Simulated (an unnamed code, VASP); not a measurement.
**Tc in VASP and in the unnamed code**

Contents of INCAR:

```
ALGO = Normal
EDIFF = 1E-8
ENCUT = 520
GGA = PE
ISIF = 2
ISMEAR = -1
LASPH = True
LCHARG = False
LEFG = True
LREAL = False
LWAVE = False
NBANDS = 20
NELM = 100
PREC = Accurate
SIGMA = 0.08
```

KPOINTS

```
k-points
0
Gamma
  17 17 9
```

POSCAR

```
Tc
1.0
    2.7937393072      0.0000000000      0.0000000000
   -1.3968696536      2.4194492116      0.0000000000
    0.0000000000      0.0000000000      4.4842571930
Tc
2
Direct
    0.3333333333      0.6666666667      0.2500000000
    0.6666666667      0.3333333333      0.7500000000
```

Input for the unnamed code:

```yaml
crystal:
  lattice:
    - [2.7937393072, 0.0, 0.0]
    - [-1.3968696536, 2.4194492116, 0.0]
    - [0.0, 0.0, 4.484257193]
  atoms:
    - { symbol: Tc, position: [0.3333333333, 0.6666666667, 0.25] }
    - { symbol: Tc, position: [0.6666666667, 0.3333333333, 0.75] }
kpoints:
  mp_grid: { grid: [17, 17, 9] }
scf:
  occupations: { method: fermi_dirac, width: 0.08 }
hamiltonian:
  xc: pbe
  pseudopotentials: { kind: all_electron, datasets: crystal }
output:
  forces: true
  stress: true
  eigenvalues: true
  efg: { contact_densities: true }
```

Change from the starting cell: volume scaled by 1.06, crystal datasets.

Alike in both runs: task electric field gradients; functional PBE; k mesh 17 × 17 × 9; occupations fermi-dirac, width 0.08 eV; no spin polarisation.

```csv
,VASP,unnamed code
version,VASP 6.6.1,unnamed code
potentials or method,"VASP PAW PBE potentials, release 64 (Tc_pv), cutoff 520 eV","all-electron PAW with datasets made for the crystal, scalar-relativistic"
```

|  | VASP | unnamed code | unnamed code less VASP |
| --- | --- | --- | --- |
| pressure (GPa) | -13.5 | -12.9 | +0.57 |
| traceless stress, the component that is largest in VASP (GPa) | -0.88 | -0.87 | +0.014 |
| size of Vzz on the site where it differs most (V/Å²) | 16.1 | 16.3 | +0.17 |

The unnamed code ran all-electron here, and VASP with PAW potentials.

How long it took:

|  | VASP | unnamed code |
| --- | --- | --- |
| wall time | not given | 9.1 s |
| run on | 1 core | 1 thread |
| processor | Intel Xeon 6975P-C (Granite Rapids) | Arm Neoverse V2 |
| launch command | `mpirun -np 1 vasp_std > vasp.out` | `dft run input.yaml --threads 1 --pin off --max-ram 2048MiB --backend cpu --events-out ev --progress --plain --runs-dir out` |

Each run was timed once on a host shared with other jobs, which can slow it. A run may also have computed things that aren't shown. The unnamed code was a development build.
